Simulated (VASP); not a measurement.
# Li3TaO4 (I4/mmm) in VASP: notebook

Runs on Li3TaO4. Level: LDA. Tasks: relaxation of cell and atoms, single point.

Program: VASP 6.6.1. These are calculated values, not measurements. Logs are shortened: lines on timing, memory, paths and dates and some standing lists are left out, and cuts for length are marked.

## (1) The cell of the first run

The structure is tetragonal, space group I4/mmm (No. 139). Conventional cell: a = 4.130 Å, b = 4.130 Å, c = 8.718 Å, α = 90.00°, β = 90.00°, γ = 90.00°. Within 2.7 Å of Li (site symmetry 4/mmm) lie 6 O at 2.06 to 2.42 Å. Within 2.8 Å of Li (site symmetry -4m2) lie 6 O at 2.08 to 2.18 Å. Ta (site symmetry 4/mmm) has 6 O at 1.94 to 2.06 Å within 2.6 Å. O (site symmetry mmm) has 4 Li at 2.06 to 2.18 Å and 2 Ta at 2.06 Å within 2.7 Å. Within 2.6 Å of O (site symmetry 4mm) lie 1 Ta at 1.94 Å and 5 Li at 2.08 to 2.42 Å.

## (2) Relaxation of cell and atoms, LDA

File INCAR:

```
PREC = Accurate ; ENCUT = 750
EDIFF = 1E-7 ; ISMEAR = 0
SIGMA = 0.1 ; LREAL = False
LASPH = True ; NELM = 120
ALGO = Normal ; ISIF = 3
LWAVE = False ; LCHARG = False
IBRION = 2 ; NSW = 100
EDIFFG = -0.05 ; GGA_COMPAT = False
NELMIN = 4
```

File KPOINTS:

```
Automatic mesh
0
Gamma
  6 6 6
```

File POSCAR:

```
Li3TaO4
1.0
   -2.0647950000      2.0647950000      4.3589790000
    2.0647950000     -2.0647950000      4.3589790000
    2.0647950000      2.0647950000     -4.3589790000
Li Ta O
3 1 4
Direct
    0.5000000000      0.5000000000      0.0000000000
    0.2500000000      0.7500000000      0.5000000000
    0.7500000000      0.2500000000      0.5000000000
    0.0000000000      0.0000000000      0.0000000000
    0.0000000000      0.5000000000      0.5000000000
    0.7778590000      0.7778590000      0.0000000000
    0.5000000000      0.0000000000      0.5000000000
    0.2221410000      0.2221410000      0.0000000000
```

Potentials or basis: VASP PAW LDA potentials, release 64 (Li_sv, Ta_pv, O).

Run with:

```console
cat potpaw_LDA.64/Li_sv/POTCAR potpaw_LDA.64/Ta_pv/POTCAR potpaw_LDA.64/O/POTCAR > POTCAR
mpirun -np 1 vasp_std > vasp.out
```

OUTCAR:

```text
PREC = Accurate
   ENCUT = 750
   EDIFF = 1E-7
   ISMEAR = 0
   LREAL = False
   LASPH = True
   NELM = 120
   ISIF = 3
   IBRION = 2
   NSW = 100
   EDIFFG = -0.05
   NELMIN = 4

 ion  position               nearest neighbor table
   1  0.500  0.500  0.000-   5 2.06   7 2.06   7 2.06   5 2.06   4 2.92   4 2.92   4 2.92   4 2.92

   2  0.250  0.750  0.500-   6 2.08   8 2.08   6 2.08   8 2.08   7 2.18   5 2.18   4 3.00   4 3.00
                             4 3.00   4 3.00
   3  0.750  0.250  0.500-   6 2.08   8 2.08   6 2.08   8 2.08   7 2.18   5 2.18   4 3.00   4 3.00
                             4 3.00   4 3.00
   4  0.000  0.000  0.000-   6 1.94   8 1.94   7 2.06   5 2.06   5 2.06   7 2.06   1 2.92   1 2.92
                             1 2.92   1 2.92   3 3.00   2 3.00   3 3.00   3 3.00   2 3.00   2 3.00
   5  0.000  0.500  0.500-   1 2.06   4 2.06   4 2.06   1 2.06   3 2.18   2 2.18
   6  0.778  0.778  0.000-   4 1.94   3 2.08   2 2.08   3 2.08   2 2.08
   7  0.500  0.000  0.500-   1 2.06   4 2.06   1 2.06   4 2.06   3 2.18   2 2.18
   8  0.222  0.222  0.000-   4 1.94   2 2.08   3 2.08   2 2.08   3 2.08

  LATTYP: Found a body centered tetragonal cell.
 ALAT       =     4.1295900000
 C/A-ratio  =     2.1110952903

  Lattice vectors:

 A1 = (  -2.0647950000,   2.0647950000,   4.3589790000)
 A2 = (   2.0647950000,  -2.0647950000,   4.3589790000)
 A3 = (   2.0647950000,   2.0647950000,  -4.3589790000)

Analysis of symmetry for initial positions (statically):
=====================================================================
 Subroutine PRICEL returns:
 Original cell was already a primitive cell.

 Routine SETGRP: Setting up the symmetry group for a
 body centered tetragonal supercell.

 Subroutine GETGRP returns: Found 16 space group operations
 (whereof 16 operations were pure point group operations)
 out of a pool of 16 trial point group operations.

The static configuration has the point symmetry D_4h.

Analysis of symmetry for dynamics (positions and initial velocities):
=====================================================================
 Subroutine PRICEL returns:
 Original cell was already a primitive cell.

 Routine SETGRP: Setting up the symmetry group for a
 body centered tetragonal supercell.

 Subroutine GETGRP returns: Found 16 space group operations
 (whereof 16 operations were pure point group operations)
 out of a pool of 16 trial point group operations.

The dynamic configuration has the point symmetry D_4h.

 Subroutine INISYM returns: Found 16 space group operations
 (whereof 16 operations are pure point group operations),
 and found     1 'primitive' translations

----------------------------------------------------------------------------------------

                                     Primitive cell

  volume of cell :      74.3359

  direct lattice vectors                    reciprocal lattice vectors
    -2.064795000  2.064795000  4.358979000     0.000000000  0.242154790  0.114705760
     2.064795000 -2.064795000  4.358979000     0.242154790  0.000000000  0.114705760
     2.064795000  2.064795000 -4.358979000     0.242154790  0.242154790  0.000000000

  length of vectors
     5.246661291  5.246661291  5.246661291     0.267948416  0.267948416  0.342458588

  position of ions in fractional coordinates (direct lattice)
     0.500000000  0.500000000  0.000000000
     0.250000000  0.750000000  0.500000000
     0.750000000  0.250000000  0.500000000
     0.000000000  0.000000000  0.000000000
     0.000000000  0.500000000  0.500000000
     0.777859000  0.777859000  0.000000000
     0.500000000  0.000000000  0.500000000
     0.222141000  0.222141000  0.000000000

  ion indices of the primitive-cell ions
   primitive index   ion index
                 1           1
                 2           2
                 3           3
                 4           4
                 5           5
                 6           6
                 7           7
                 8           8

----------------------------------------------------------------------------------------

 KPOINTS: Automatic mesh

Automatic generation of k-mesh.
 Grid dimensions read from file:
 generate k-points for:    6    6    6

 Generating k-lattice:

  Cartesian coordinates                     Fractional coordinates (reciprocal lattice)
     0.000000000  0.040359132  0.019117627     0.166666667  0.000000000 -0.000000000
     0.040359132  0.000000000  0.019117627     0.000000000  0.166666667 -0.000000000
     0.040359132  0.040359132  0.000000000     0.000000000  0.000000000  0.166666667

  Length of vectors
     0.044658069  0.044658069  0.057076431

  Shift w.r.t. Gamma in fractional coordinates (k-lattice)
     0.000000000  0.000000000  0.000000000

 Subroutine IBZKPT returns following result:
 ===========================================

 Found     30 irreducible k-points:

 Following reciprocal coordinates:
            Coordinates               Weight
  0.000000  0.000000  0.000000      1.000000
  0.166667  0.000000 -0.000000      8.000000
  0.333333 -0.000000  0.000000      8.000000
  0.500000  0.000000  0.000000      4.000000
  0.166667  0.166667  0.000000      8.000000
  0.333333  0.166667  0.000000     16.000000
[... 16 lines left out ...]
 -0.333333 -0.333333  0.166667      8.000000
 -0.166667 -0.333333  0.166667      8.000000
 [... further k-points ...]
   k-points           NKPTS =     30   k-points in BZ     NKDIM =     30   number of bands    NBANDS=     27
   number of dos      NEDOS =    301   number of ions     NIONS =      8
   total plane-waves  NPLWV = 110592
   dimension x,y,z NGX =    48 NGY =   48 NGZ =   48
   dimension x,y,z NGXF=    96 NGYF=   96 NGZF=   96
   ions per type =               3   1   4
   NGX,Y,Z   is equivalent  to a cutoff of  15.21, 15.21, 15.21 a.u.
   NGXF,Y,Z  is equivalent  to a cutoff of  30.42, 30.42, 30.42 a.u.
 SYSTEM =  unknown system
   PREC   = accura    normal or accurate (medium, high low for compatibility)
   ISTART =      0    job   : 0-new  1-cont  2-samecut
   ICHARG =      2    charge: 1-file 2-atom 10-const
   ISPIN  =      1    spin polarized calculation?
   LNONCOLLINEAR =      F non collinear calculations
   LSORBIT =      F    spin-orbit coupling
   LASPH  =      T    aspherical Exc in radial PAW
   ENCUT  =  750.0 eV  55.12 Ry    7.42 a.u.  11.72 11.72 11.72*2*pi/ulx,y,z
   NELM   =    120;   NELMIN=  4; NELMDL= -5     # of ELM steps
   EDIFF  = 0.1E-06   stopping-criterion for ELM
   LREAL  =      F    real-space projection
   EDIFFG = -.5E-01   stopping-criterion for IOM
   NSW    =    100    number of steps for IOM
   IBRION =      2    ionic relax: 0-MD 1-quasi-New 2-CG
   NFREE  =      1    steps in history (QN), initial steepest desc. (CG)
   ISIF   =      3    stress and relaxation
   ISYM   =      2    0-nonsym 1-usesym 2-fastsym
   POTIM  = 0.5000    time-step for ionic-motion
   TEBEG  =    0.0;   TEEND  =   0.0 temperature during run
   PSTRESS=    0.0 pullay stress
   NELECT =      44.0000    total number of electrons
   NUPDOWN=      -1.0000    fix difference up-down
   EMIN   =  10.00;   EMAX   =-10.00  energy-range for DOS
   EFERMI =   0.00;   METHOD = LEGACY
   ISMEAR =     0;   SIGMA  =   0.10  broadening in eV -4-tet -1-fermi 0-gaus
   EFERMI_NEDOS =   21; number of points for ismear=-14 and -15
   IALGO  =     38    algorithm
   IMIX   =      4    mixing-type and parameters
     AMIX     =   0.40;   BMIX     =  1.00
     AMIX_MAG =   1.60;   BMIX_MAG =  1.00
  volume/ion in A,a.u.               =       9.29        62.71
  Fermi-wavevector in a.u.,A,eV,Ry     =   1.374547  2.597517 25.706558  1.889379
  Thomas-Fermi vector in A             =   2.499963
   LORBIT       =      0    0 simple, 1 ext, 2 COOP (PROOUT), +10 PAW based schemes
   GGA     = CA    functional components
   LHFCALC =     F    Hartree Fock is set to
   AEXX    =    0.0000 exact exchange contribution
   IVDW    =     0    specifies the selected vdW correction
   LEPSILON=     F    determine dielectric tensor
   LRPA    =     F    only Hartree local field effects (RPA)
 conjugate gradient relaxation of ions
 non-spin polarized calculation
 Gauss-broadening in eV      SIGMA  =   0.10
  energy-cutoff  :      750.00
  volume of cell :       74.34
 maximum number of plane-waves:      3484
   NGX = 23   NGY = 23   NGZ = 23

--------------------------------------- Ionic step        1  -------------------------------------------

 number of electron      44.0000003 magnetization

 Free energy of the ion-electron system (eV)
  ---------------------------------------------------
  ext. energy  EPLUGINS =         0.00000000
  ---------------------------------------------------
  free energy    TOTEN  =       -62.14128939 eV

  energy without entropy =      -62.14128939  energy(sigma->0) =      -62.14128939

------------------------ aborting loop because EDIFF is reached ----------------------------------------

  FORCE on cell =-STRESS in cart. coord.  units (eV):
  Direction    XX          YY          ZZ          XY          YZ          ZX
  --------------------------------------------------------------------------------------
  -------------------------------------------------------------------------------------
  Total       -5.2764611     -5.2764611     -4.9701540      0.0000000      0.0000000      0.0000000
  in kB     -113.7246673   -113.7246673   -107.1227658      0.0000000      0.0000000      0.0000000
  external PRESSURE =    -111.5240335 kB  Pullay stress =       0.0000000 kB
[... 107 lines left out ...]
  FREE ENERGIE OF THE ION-ELECTRON SYSTEM (eV)
  ---------------------------------------------------
  free  energy   TOTEN  =       -62.2798195545 eV

  energy  without entropy=      -62.2798195545  energy(sigma->0) =      -62.27981955

[... ionic steps 4 to 9 ...]

--------------------------------------- Ionic step       10  -------------------------------------------

 number of electron      43.9999998 magnetization

------------------------ aborting loop because EDIFF is reached ----------------------------------------
[... 79 lines left out ...]
--------------------------------------- Ionic step       12  -------------------------------------------

 number of electron      43.9999998 magnetization

 Free energy of the ion-electron system (eV)
  ---------------------------------------------------
  ext. energy  EPLUGINS =         0.00000000
  ---------------------------------------------------
  free energy    TOTEN  =       -62.34553282 eV

  energy without entropy =      -62.34553282  energy(sigma->0) =      -62.34553282

 E-fermi :   3.4470     XC(G=0): -11.8061

 val. band max:        3.0171898081   @ k =   0.5000   0.5000   0.0000
 cond. band min:       4.4285701188   @ k =   0.0000   0.0000   0.0000
 fundamental gap:      1.4113803107
 Fermi energy:         3.4469647582

 k-point     1 :       0.0000    0.0000    0.0000
  band No.  band energies     occupation
      1     -39.2641      2.00000
      2     -38.4280      2.00000
      3     -38.3871      2.00000
      4     -31.1052      2.00000
      5     -31.1052      2.00000
      6     -30.9182      2.00000
[... 709 lines left out ...]
     26       9.3798      0.00000
     27      10.8139      0.00000

 [... further k-points ...]
[... 5 lines left out ...]
  --------------------------------------------------------------------------------------
  -------------------------------------------------------------------------------------
  Total       -0.0528887     -0.0528887     -0.0176302      0.0000000     -0.0000000      0.0000000
  in kB       -1.2491808     -1.2491808     -0.4164091      0.0000000     -0.0000000      0.0000000
  external PRESSURE =      -0.9715902 kB  Pullay stress =       0.0000000 kB
[... 23 lines left out ...]
  FREE ENERGIE OF THE ION-ELECTRON SYSTEM (eV)
  ---------------------------------------------------
  free  energy   TOTEN  =       -62.3455328169 eV

  energy  without entropy=      -62.3455328169  energy(sigma->0) =      -62.34553282

 reached required accuracy - stopping structural energy minimisation
```

It took 33 min on 1 thread of Oxide Virtual Turin-like, shared host; peak memory 0.31 GiB.

Results:

```yaml
Free_energy: -62.3455 eV
Relaxed_volume: 8.48 Å³/atom
Relaxed_cell: a = 5.027 Å, b = 5.027 Å, c = 5.027 Å, α = 132.46°, β = 132.46°, γ = 69.50°
Space_group_after_relaxing_to_0.1_Å: I4/mmm (No. 139)
Energy_gained_by_relaxing: 25.5 meV/atom
Ionic_steps: 12
Pressure_after_relaxing: -0.1 GPa
Largest_force_after_relaxing: 0.006 eV/Å
Band_gap_on_the_k_mesh: 1.41 eV (least direct gap 1.52 eV)
```

Forces in eV/Å, atoms in the order of the input:
```
Li   0.000  0.000  0.000
Li   0.000  0.000  0.000
Li   0.000  0.000  0.000
Ta   0.000  0.000  0.000
O    0.000  0.000  0.000
O    0.000  0.000  0.006
O    0.000  0.000  0.000
O    0.000  0.000 -0.006
```

Stress tensor (GPa, compression positive):
```
-0.12  0.00  0.00
 0.00 -0.12  0.00
 0.00  0.00 -0.04
```

Step by step:
| step | energy change (eV) | largest force (eV/Å) | pressure (GPa) | volume (Å³) |
| --- | --- | --- | --- | --- |
| 1 | 0.0000 | 0.4772 | -11.15 | 74.34 |
| 2 | -0.0153 | 2.3149 | 10.71 | 67.59 |
| 3 | -0.1385 | 0.8456 | -0.95 | 70.73 |
| 4 | -0.1591 | 0.1582 | 0.36 | 69.20 |
| 5 | -0.1663 | 0.1603 | -0.19 | 69.71 |
| 6 | -0.1754 | 0.1393 | -0.23 | 69.46 |
| 7 | -0.1962 | 0.0830 | -0.25 | 68.67 |
| 8 | -0.1953 | 0.0292 | 0.38 | 67.07 |
| 9 | -0.2040 | 0.0635 | 0.00 | 67.96 |
| 10 | -0.2041 | 0.0541 | 0.02 | 67.84 |
| 11 | -0.2029 | 0.2022 | -0.55 | 67.80 |
| 12 | -0.2042 | 0.0061 | -0.10 | 67.83 |

Final structure:
```
Li Ta O
1.0
    -2.02620    2.02620    4.13071
     2.02620   -2.02620    4.13071
     2.02620    2.02620   -4.13071
Li Ta O
3 1 4
Cartesian
  0.0000 0.0000 4.1307
  2.0262 0.0000 2.0654
  0.0000 2.0262 2.0654
  0.0000 0.0000 0.0000
  2.0262 0.0000 0.0000
  0.0000 0.0000 6.3443
  0.0000 2.0262 0.0000
  0.0000 0.0000 1.9172
```

Caveat: spin-orbit coupling is left out, which moves the levels of the heavy elements. A k mesh can miss the band edges.

## (3) Single point, LDA

File INCAR:

```
SYSTEM = Li3TaO4
PREC     = Accurate       ! precision mode
ENCUT    = 750            ! plane-wave cutoff, eV
EDIFF    = 1E-6           ! SCF threshold, eV
ISMEAR   = 0              ! smearing method
SIGMA    = 0.05           ! smearing width, eV
LREAL    = .FALSE.        ! projectors in reciprocal space
LASPH    = .TRUE.         ! aspherical terms in the spheres
NELM     = 120            ! most SCF steps
ALGO     = Normal         ! electronic algorithm
ISIF     = 2              ! what is computed and relaxed
LWAVE    = .FALSE.        ! write WAVECAR
LCHARG   = .FALSE.        ! write CHGCAR
GGA      = CA             ! functional
NBANDS   = 58             ! bands
GGA_COMPAT= .FALSE.
```

File KPOINTS:

```
regular mesh
0
G
  6 6 4
  0 0 0
```

File POSCAR:

```
Li3TaO4
1.0
    0.0000000000     -4.0472482262      0.0000000000
   -4.0472482262      0.0000000000      0.0000000000
    0.0000000000      0.0000000000     -8.2700469994
Li Ta O
6 2 8
Direct
    0.5000000000      0.5000000000      0.0000000000
    0.0000000000      0.0000000000      0.5000000000
    0.5000000000      0.0000000000      0.2500000000
    1.0000000000      0.5000000000      0.7500000000
    0.0000000000      0.5000000000      0.2500000000
    0.5000000000      1.0000000000      0.7500000000
    0.5000000000      0.5000000000      0.5000000000
    0.0000000000      0.0000000000      0.0000000000
    0.5000000000      0.0000000000      0.5000000000
    0.0000000000      0.5000000000      0.0000000000
    0.5000000000      0.5000000000      0.7311089029
    0.0000000000      0.0000000000      0.2311089029
    0.0000000000      0.5000000000      0.5000000000
    0.5000000000      0.0000000000      0.0000000000
    0.5000000000      0.5000000000      0.2688910971
    0.0000000000      0.0000000000      0.7688910971
```

Potentials or basis: VASP PAW LDA potentials, release 64 (Li_sv, Ta_pv, O).

Run with:

```console
cat potpaw_LDA.64/Li_sv/POTCAR potpaw_LDA.64/Ta_pv/POTCAR potpaw_LDA.64/O/POTCAR > POTCAR
mpirun -np 1 vasp_std > vasp.out
```

OUTCAR:

```text
SYSTEM = Li3TaO4
   PREC = Accurate
   ENCUT = 750
   EDIFF = 1E-6
   ISMEAR = 0
   LREAL = .FALSE.
   LASPH = .TRUE.
   NELM = 120
   ISIF = 2
   GGA = CA

 ion  position               nearest neighbor table
   1  0.500  0.500  0.000-  10 2.02  14 2.02  14 2.02  10 2.02  11 2.22  15 2.22   8 2.86   8 2.86
                             8 2.86   8 2.86
   2  0.000  0.000  0.500-   9 2.02  13 2.02  13 2.02   9 2.02  12 2.22  16 2.22   7 2.86   7 2.86
                             7 2.86   7 2.86
   3  0.500  0.000  0.250-  12 2.03  15 2.03  15 2.03  12 2.03  14 2.07   9 2.07   7 2.89   7 2.89
                             8 2.89   8 2.89
[... 1670 lines left out ...]
  Total        0.4089824      0.4089824      1.1145091      0.0000000      0.0000000      0.0000000
  in kB        4.8371276      4.8371276     13.1815513      0.0000000      0.0000000      0.0000000
  external PRESSURE =       7.6186022 kB  Pullay stress =       0.0000000 kB

 VOLUME and BASIS-vectors are now :
 -----------------------------------------------------------------------------
  energy-cutoff  :      750.00
  volume of cell :      135.47
      direct lattice vectors                 reciprocal lattice vectors
     0.000000000 -4.047248226  0.000000000     0.000000000 -0.247081460  0.000000000
    -4.047248226  0.000000000  0.000000000    -0.247081460  0.000000000  0.000000000
     0.000000000  0.000000000 -8.270046999     0.000000000  0.000000000 -0.120918297

 POSITION                                       TOTAL-FORCE (eV/Angst)
 -----------------------------------------------------------------------------------
     -2.02362     -2.02362      0.00000         0.000000      0.000000     -0.000000
      0.00000      0.00000     -4.13502         0.000000      0.000000      0.000000
      0.00000     -2.02362     -2.06751         0.000000      0.000000      0.000000
     -2.02362      0.00000     -6.20254         0.000000      0.000000      0.000000
     -2.02362      0.00000     -2.06751         0.000000      0.000000     -0.000000
      0.00000     -2.02362     -6.20254         0.000000      0.000000      0.000000
[... 8 lines left out ...]
     -2.02362     -2.02362     -2.22374        -0.000000     -0.000000      0.187437
      0.00000      0.00000     -6.35877        -0.000000      0.000000      0.187437
 -----------------------------------------------------------------------------------
    total drift:                               -0.000000     -0.000000      0.000000

  FREE ENERGIE OF THE ION-ELECTRON SYSTEM (eV)
  ---------------------------------------------------
  free  energy   TOTEN  =      -124.6648385376 eV

  energy  without entropy=     -124.6648385376  energy(sigma->0) =     -124.66483854
```

stdout:

```text
POSCAR found type information on POSCAR LiTaO
 POSCAR found :  3 types and      16 ions
 scaLAPACK will be used
 LDA part: xc-table for (Slater(with rela. corr.)+CA(PZ))
 , standard interpolation
 POSCAR, INCAR and KPOINTS ok, starting setup
 FFT: planning ... GRIDC
 FFT: planning ... GRID_SOFT
 FFT: planning ... GRID
 WAVECAR not read
 entering main loop
```

Wall time 9.6 min (1 thread of Oxide Virtual Turin-like, shared host); peak memory 0.41 GiB.

Results:

* Free energy: -124.6648 eV
* Pressure: 0.8 GPa
* Largest force: 0.187 eV/Å
* Band gap on the k mesh: 1.44 eV

Forces in eV/Å, atoms in the order of the input:
```
Li   0.000  0.000  0.000
Li   0.000  0.000  0.000
Li   0.000  0.000  0.000
Li   0.000  0.000  0.000
Li   0.000  0.000  0.000
Li   0.000  0.000  0.000
Ta   0.000  0.000  0.000
Ta   0.000  0.000  0.000
O    0.000  0.000  0.000
O    0.000  0.000  0.000
O    0.000  0.000 -0.187
O    0.000  0.000 -0.187
O    0.000  0.000  0.000
O    0.000  0.000  0.000
O    0.000  0.000  0.187
O    0.000  0.000  0.187
```

Stress tensor (GPa, compression positive):
```
0.48 0.00 0.00
0.00 0.48 0.00
0.00 0.00 1.32
```

Caveat: spin-orbit coupling is left out, which moves the levels of the heavy elements.

(Continued in part 2 of 2.)
